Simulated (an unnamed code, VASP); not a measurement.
**Na in VASP and in the unnamed code**

The input INCAR:

```
PREC = Accurate
ENCUT = 520
EDIFF = 1E-6
ISMEAR = 0
SIGMA = 0.05
LREAL = False
LASPH = True
NELM = 100
ALGO = Normal
ISIF = 2
LWAVE = False
LCHARG = False
GGA = PE
NBANDS = 10
```

File KPOINTS:

```
Automatic mesh
0
Gamma
  14 14 14
```

File POSCAR:

```
Na
1.0
   -2.1410000000      2.1410000000      2.1410000000
    2.1410000000     -2.1410000000      2.1410000000
    2.1410000000      2.1410000000     -2.1410000000
Na
1
Direct
    0.0000000000      0.0000000000      0.0000000000
```

Input for the unnamed code:

```yaml
crystal:
  lattice:
    - [-2.141, 2.141, 2.141]
    - [2.141, -2.141, 2.141]
    - [2.141, 2.141, -2.141]
  atoms:
    - { symbol: Na, position: [0.0, 0.0, 0.0] }
basis:
  ecutwfc: 420
  ecutrho_ratio: 4
kpoints:
  mp_grid: { grid: [14, 14, 14] }
hamiltonian:
  xc: pbe
scf:
  occupations: { method: gaussian, width: 0.05 }
output:
  forces: true
  stress: true
  eigenvalues: true
```

Alike in both runs: task single point; functional PBE; k mesh 14 × 14 × 14; occupations gaussian, width 0.05 eV; no spin polarisation.

|  | VASP | unnamed code |
| --- | --- | --- |
| version | VASP 6.6.1 | unnamed code |
| potentials or method | VASP PAW PBE potentials, release 64 (Na_pv) | scalar-relativistic, plane waves, PAW |
| plane-wave cutoff (eV) | 520 | 420 |
| valence electrons in the cell | 7 | 9 |

```tsv
	VASP	unnamed code	unnamed code less VASP
gap on the k mesh at the Fermi level (eV)	none	none	-
pressure (GPa)	-0.4	-0.4	+0.02
```

A gap of «none» marks a metal or a gap that the smearing closes. With one functional, cell and mesh, what is left measures potentials, basis and numerics. VASP's potentials hold 7 valence electrons a cell and the unnamed code's 9, so a difference there can come from the potentials and not from the codes.

Time and hardware:

- unnamed code: 2.4 s of wall time on 1 thread of an Arm Neoverse V1, started by `dft run input.yaml --threads 1 --pin off --max-ram 2560MiB --backend cpu --events-out ev --progress --plain --runs-dir out`.

Each time is that of a single run on a host shared with other jobs, which can slow it. A run may also have computed things that aren't shown. The unnamed code was a development build.
